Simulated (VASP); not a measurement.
A run of VASP 6.6.1 is set up as follows.

File INCAR:

```
SYSTEM = Cr
  ALGO = Normal
  EDIFF = 1E-6
  ENCUT = 520
  GGA = CA
  ISIF = 2
  ISMEAR = -1
  LASPH = .True.
  LCHARG = .False.
  LREAL = .False.
  LWAVE = .False.
  NBANDS = 32
  NELM = 100
  PREC = Accurate
  SIGMA = 0.03
```

File KPOINTS:

```
k-points
0
Gamma
  11 11 3
  0 0 0
```

POSCAR

```
Cr
1.0
    2.7140000000      0.0000000000      0.0000000000
    1.3570000000      2.3503929459      0.0000000000
    0.0000000000      0.0000000000      8.8200000000
Cr
4
Direct
    0.6666666666      0.6666666667      0.1250000000
    0.6666666666      0.6666666667      0.6250000000
    0.3333333334      0.3333333333      0.3750000000
    0.3333333334      0.3333333333      0.8750000000
```

Potentials or basis: VASP PAW LDA potentials, release 64 (Cr_pv).

Launch:

```sh
$ cat potpaw_LDA.64/Cr_pv/POTCAR > POTCAR
$ mpirun -np 1 vasp_std > vasp.out
```

(1) Predict the pressure.

(2) Predict the band gap on the k mesh.

## Answers

(1) -39.2 GPa.

(2) zero (band 24 reaches 8.66 eV, above the bottom of band 25 at 7.74 eV).

Caveat: the run has no spin polarisation.

Run time: the LDA single point behind this (4 atoms in its input) took 24 s (wall time) on one MPI rank of AMD EPYC 9R45 (Zen 5). The host was shared with other jobs, which can slow a run.
